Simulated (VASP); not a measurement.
# TiN in VASP: single point with PBEsol

Aim: the single point of TiN with PBEsol.

Everything below comes from runs of VASP 6.6.1. Logs are shortened: lines on timing, memory, paths and dates and some standing lists are left out, and cuts for length are marked.

**1. The cell of the first run**

The cell holds a slab with vacuum, 12 atoms: a = 4.130 Å, b = 4.130 Å, c = 23.869 Å, α = 90.00°, β = 90.00°, γ = 90.00°.

**2. Single point, PBEsol**

Contents of INCAR:

```
PREC     = Accurate       # precision mode
ENCUT    = 520            # plane-wave cutoff, eV
EDIFF    = 1E-6           # SCF threshold, eV
ISMEAR   = 1              # smearing method
SIGMA    = 0.1            # smearing width, eV
LREAL    = F              # projectors in reciprocal space
LASPH    = T              # aspherical terms in the spheres
NELM     = 120            # most SCF steps
ALGO     = Normal         # electronic algorithm
ISIF     = 2              # what is computed and relaxed
LWAVE    = F              # write WAVECAR
LCHARG   = F              # write CHGCAR
LDIPOL   = T            
IDIPOL   = 3            
DIPOL    = 0.5 0.5 0.640
GGA      = PS             # functional
NBANDS   = 63             # bands
GGA_COMPAT= F            
NELMDL   = -8
```

Contents of KPOINTS:

```
regular mesh
0
Gamma
  8 8 1
```

Contents of POSCAR:

```
TiN
1.0
    4.1298993598      0.0000000000      0.0000000000
    0.0000000000      4.1298993598      0.0000000000
    0.0000000000      0.0000000000     23.8692639883
Ti N
6 6
Direct
    0.5000000000      0.5000000000      0.5457574440
    0.0000000000      0.0000000000      0.5623468739
    0.0000000000      0.5000000000      0.6406598632
    0.5000000000      0.0000000000      0.6406598632
    0.5000000000      0.5000000000      0.7238108926
    0.0000000000      0.0000000000      0.7251986364
    0.0000000000      0.5000000000      0.5488157166
    0.5000000000      0.0000000000      0.5488157166
    0.5000000000      0.5000000000      0.6393613288
    0.0000000000      0.0000000000      0.6430457384
    0.0000000000      0.5000000000      0.7327046973
    0.5000000000      0.0000000000      0.7327046973
```

Potentials or basis: VASP PAW PBE potentials, release 64 (Ti_sv, N).

Launch:

```
$ cat potpaw_PBE.64/Ti_sv/POTCAR potpaw_PBE.64/N/POTCAR > POTCAR
$ mpirun -np 1 vasp_std > vasp.out
```

OUTCAR:

```text
PREC = Accurate
   ENCUT = 520
   EDIFF = 1E-6
   ISMEAR = 1
   LREAL = F
   LASPH = T
   NELM = 120
   ISIF = 2
   GGA = PS
   NELMDL = -8

 ion  position               nearest neighbor table
   1  0.500  0.500  0.546-   7 2.07   8 2.07   8 2.07   7 2.07   9 2.23
   2  0.000  0.000  0.562-  10 1.93   8 2.09   7 2.09   7 2.09   8 2.09   3 2.79   4 2.79   4 2.79
                             3 2.79
   3  0.000  0.500  0.641-   9 2.07   9 2.07  10 2.07  10 2.07   7 2.19  11 2.20   2 2.79   2 2.79
                             5 2.86   5 2.86   6 2.89   6 2.89   4 2.92   4 2.92   4 2.92   4 2.92
   4  0.500  0.000  0.641-   9 2.07   9 2.07  10 2.07  10 2.07   8 2.19  12 2.20   2 2.79   2 2.79
                             5 2.86   5 2.86   6 2.89   6 2.89   3 2.92   3 2.92   3 2.92   3 2.92
   5  0.500  0.500  0.724-   9 2.02  11 2.08  12 2.08  12 2.08  11 2.08   4 2.86   4 2.86   3 2.86
                             3 2.86   6 2.92   6 2.92   6 2.92   6 2.92
   6  0.000  0.000  0.725-  10 1.96  11 2.07  12 2.07  11 2.07  12 2.07   3 2.89   4 2.89   4 2.89
                             3 2.89   5 2.92   5 2.92   5 2.92   5 2.92
   7  0.000  0.500  0.549-   1 2.07   1 2.07   2 2.09   2 2.09   3 2.19
   8  0.500  0.000  0.549-   1 2.07   1 2.07   2 2.09   2 2.09   4 2.19
   9  0.500  0.500  0.639-   5 2.02   4 2.07   3 2.07   4 2.07   3 2.07   1 2.23
  10  0.000  0.000  0.643-   2 1.93   6 1.96   4 2.07   3 2.07   3 2.07   4 2.07
  11  0.000  0.500  0.733-   6 2.07   6 2.07   5 2.08   5 2.08   3 2.20
  12  0.500  0.000  0.733-   6 2.07   6 2.07   5 2.08   5 2.08   4 2.20

  LATTYP: Found a simple tetragonal cell.
 ALAT       =     4.1298993598
 C/A-ratio  =     5.7796236443

  Lattice vectors:

 A1 = (   4.1298993598,   0.0000000000,   0.0000000000)
 A2 = (   0.0000000000,   4.1298993598,   0.0000000000)
 A3 = (   0.0000000000,   0.0000000000,  23.8692639883)

Analysis of symmetry for initial positions (statically):
=====================================================================
 Subroutine PRICEL returns:
 Original cell was already a primitive cell.

 Routine SETGRP: Setting up the symmetry group for a
 simple tetragonal supercell.

 Subroutine GETGRP returns: Found  8 space group operations
 (whereof  8 operations were pure point group operations)
 out of a pool of 16 trial point group operations.

The static configuration has the point symmetry C_4v.

Analysis of symmetry for dynamics (positions and initial velocities):
=====================================================================
 Subroutine PRICEL returns:
 Original cell was already a primitive cell.

[... 139 lines left out ...]
  Fermi-wavevector in a.u.,A,eV,Ry     =   1.032054  1.950298 14.492035  1.065135
  Thomas-Fermi vector in A             =   2.166232
   LORBIT       =      0    0 simple, 1 ext, 2 COOP (PROOUT), +10 PAW based schemes
   GGA     = PS    functional components
   LHFCALC =     F    Hartree Fock is set to
   AEXX    =    0.0000 exact exchange contribution
   IVDW    =     0    specifies the selected vdW correction
   LEPSILON=     F    determine dielectric tensor
   LRPA    =     F    only Hartree local field effects (RPA)
 non-spin polarized calculation
 Methfessel and Paxton  Order N= 1 SIGMA  =   0.10
  energy-cutoff  :      520.00
  volume of cell :      407.12
 maximum number of plane-waves:     11009
 NGX is ok and might be reduce to    32
   NGX = 15   NGY = 15   NGZ = 89

 dipolmoment           0.000000      0.000000     -0.337406 electrons x Angstroem

 number of electron     102.0000027 magnetization

 dipolmoment           0.000000      0.000000      0.043177 electrons x Angstroem

 Free energy of the ion-electron system (eV)
  ---------------------------------------------------
  ext. energy  EPLUGINS =         0.00000000
  ---------------------------------------------------
  free energy    TOTEN  =      -120.88652778 eV

  energy without entropy =     -120.88600112  energy(sigma->0) =     -120.88635223

 E-fermi :   1.2207     XC(G=0):  -4.3736

 val. band max:        1.2110715868   @ k =   0.1250   0.0000   0.0000
 cond. band min:       1.2614905903   @ k =   0.1250   0.1250   0.0000
 fundamental gap:      0.0504190036
 Fermi energy:         1.2206833253

 k-point     1 :       0.0000    0.0000    0.0000
  band No.  band energies     occupation
      1     -56.5854      2.00000
      2     -56.2535      2.00000
      3     -56.1313      2.00000
      4     -56.0957      2.00000
      5     -55.9940      2.00000
      6     -55.9584      2.00000
[... 979 lines left out ...]
     62       3.2875      0.00000
     63       3.3896      0.00000

------------------------ aborting loop because EDIFF is reached ----------------------------------------

 vacuum level on the upper side and lower side of the slab       (xc-potential included)         0.062        -0.382

  FORCE on cell =-STRESS in cart. coord.  units (eV):
  Direction    XX          YY          ZZ          XY          YZ          ZX
  --------------------------------------------------------------------------------------
  -------------------------------------------------------------------------------------
  Total       -0.1242855     -0.1242855     -1.8840263      0.0000000      0.0000000      0.0000000
  in kB       -0.4891173     -0.4891173     -7.4144609      0.0000000      0.0000000      0.0000000
  external PRESSURE =      -2.7975652 kB  Pullay stress =       0.0000000 kB

 VOLUME and BASIS-vectors are now :
 -----------------------------------------------------------------------------
  energy-cutoff  :      520.00
  volume of cell :      407.12
      direct lattice vectors                 reciprocal lattice vectors
     4.129899360  0.000000000  0.000000000     0.242136651  0.000000000  0.000000000
     0.000000000  4.129899360  0.000000000     0.000000000  0.242136651  0.000000000
     0.000000000  0.000000000 23.869263988     0.000000000  0.000000000  0.041894882

 POSITION                                       TOTAL-FORCE (eV/Angst)
 -----------------------------------------------------------------------------------
      2.06495      2.06495     13.02683        -0.000000     -0.000000      3.508698
      0.00000      0.00000     13.42281        -0.000000     -0.000000     -2.305238
      0.00000      2.06495     15.29208        -0.000000     -0.000000     -0.095275
      2.06495      0.00000     15.29208        -0.000000     -0.000000     -0.095275
      2.06495      2.06495     17.27683        -0.000000      0.000000      0.028037
      0.00000      0.00000     17.30996        -0.000000     -0.000000      0.004749
      0.00000      2.06495     13.09983         0.000000     -0.000000     -0.399778
      2.06495      0.00000     13.09983        -0.000000     -0.000000     -0.399778
      2.06495      2.06495     15.26108        -0.000000      0.000000     -0.406594
      0.00000      0.00000     15.34903        -0.000000     -0.000000      0.144714
      0.00000      2.06495     17.48912         0.000000     -0.000000      0.007870
      2.06495      0.00000     17.48912        -0.000000     -0.000000      0.007870
 -----------------------------------------------------------------------------------
    total drift:                                0.000000      0.000000     -0.000675

  FREE ENERGIE OF THE ION-ELECTRON SYSTEM (eV)
  ---------------------------------------------------
  free  energy   TOTEN  =      -120.8865277840 eV

  energy  without entropy=     -120.8860011199  energy(sigma->0) =     -120.88635223

 vacuum level on the upper side and lower side of the slab         4.042         3.587
```

stdout:

```text
POSCAR found type information on POSCAR TiN
 POSCAR found :  2 types and      12 ions
 scaLAPACK will be used
 -----------------------------------------------------------------------------
|                                                                             |
|                                                                             |
|     You enforced a specific xc type in the INCAR file but a different       |
|     I HOPE YOU KNOW WHAT YOU ARE DOING!                                     |
|                                                                             |
 -----------------------------------------------------------------------------

 LDA part: xc-table for (Slater+PW92), standard interpolation
 POSCAR, INCAR and KPOINTS ok, starting setup
 FFT: planning ... GRIDC
 FFT: planning ... GRID_SOFT
 FFT: planning ... GRID
 WAVECAR not read
 entering main loop
```

Wall time 30 min (1 thread of Oxide Virtual Turin-like, shared host); peak memory 0.55 GiB.

What came out:

* Free energy: -120.8865 eV
* Largest force: 3.509 eV/Å
* Band gap on the k mesh: zero (bands 51 and 52 overlap by 2.85 eV)

Forces in eV/Å, atoms in the order of the input:
```
Ti   0.000  0.000  3.509
Ti   0.000  0.000 -2.305
Ti   0.000  0.000 -0.095
Ti   0.000  0.000 -0.095
Ti   0.000  0.000  0.028
Ti   0.000  0.000  0.005
N    0.000  0.000 -0.400
N    0.000  0.000 -0.400
N    0.000  0.000 -0.407
N    0.000  0.000  0.145
N    0.000  0.000  0.008
N    0.000  0.000  0.008
```

Caveat: the PAW data sets were made with another functional, which shifts forces and pressure a little.

The gap in the log of VASP goes by the Fermi energy; the results here count the filled bands.